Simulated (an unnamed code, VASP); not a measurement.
**Two plane-wave programs on Nb2Te5**

```
Nb Te
1.0
    -1.12469   -0.00007    3.49403
    -5.92314    4.45171    0.03522
    -5.92443   -4.45321    0.03509
Nb Te
2 5
Direct
  0.71236 0.78688 0.78693
  0.28762 0.21311 0.21311
  0.99997 0.00009 0.99989
  0.64736 0.52849 0.17575
  0.35270 0.82410 0.47165
  0.35262 0.47149 0.82431
  0.64737 0.17585 0.52836
```

Change from the starting cell: cell x1, atoms moved at random (sigma 0.1 Å) and cell strained at random (1.5 %), then relaxed without symmetry.

Alike in both runs: functional PBE; k mesh 6 × 4 × 4; occupations gaussian, width 0.2 eV; no spin polarisation.

The unnamed code relaxed the structure, and its values are those at the end. VASP's run is a single point on that final structure, the one shown.

|  | VASP | unnamed code |
| --- | --- | --- |
| version | VASP 6.6.1 | unnamed code |
| potentials or method | VASP PAW PBE potentials, release 64 (Nb_sv, Te) | scalar-relativistic, plane waves, PAW |
| plane-wave cutoff (eV) | 500 | 420 |
| valence electrons in the cell | 56 | 106 |

```tsv
	VASP	unnamed code	unnamed code less VASP
gap on the k mesh at the Fermi level (eV)	none	none	-
pressure (GPa)	-0.1	0.0	+0.12
rms of the force components (eV/Å)	0.004	0.003	-0.0011
```

A gap of «none» marks a metal or a gap that the smearing closes. With one functional, cell and mesh, what is left measures potentials, basis and numerics. VASP's potentials hold 56 valence electrons a cell and the unnamed code's 106, so a difference there can come from the potentials and not from the codes.

Spin-orbit coupling is off throughout.

Run times:

- unnamed code: 174 s of wall time on 1 thread of an Intel Xeon 6975P-C (Granite Rapids), started by `dft run input.yaml --threads 1 --pin off --max-ram 2560MiB --backend cpu --events-out ev --progress --plain --runs-dir out`.

Each time is that of a single run on a shared host, so it is rough. The unnamed code's time covers its whole relaxation, of 6 steps. The unnamed code was a development build. These times show the scale of the cost.
